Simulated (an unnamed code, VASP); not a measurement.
# Cd in VASP and in the unnamed code

```
Cd
1.0
     2.84712    0.00000    0.00000
    -1.42356    2.46568    0.00000
     0.00000    0.00000    5.56983
Cd
2
Cartesian
  0.0000 1.6438 1.3925
  1.4236 0.8219 4.1774
```

Alike in both runs: task single point; functional PBEsol; k mesh 20 × 20 × 9; occupations fermi-dirac, width 0.1 eV; no spin polarisation.

```csv
,VASP,unnamed code
version,VASP 6.6.1,unnamed code
potentials or method,"VASP PAW PBE potentials, release 64 (Cd_sv_GW)","plane waves (420 eV) with PAW, scalar-relativistic"
plane-wave cutoff (eV),630,420
valence electrons in the cell,40,40
```

```csv
,VASP,unnamed code,unnamed code less VASP
pressure (GPa),6.3,6.6,+0.28
"traceless stress, the component that is largest in VASP (GPa)",-2.88,-2.87,+0.006
```

VASP's potentials were made for PBE, not for PBEsol, and the unnamed code warns of the same on its side.
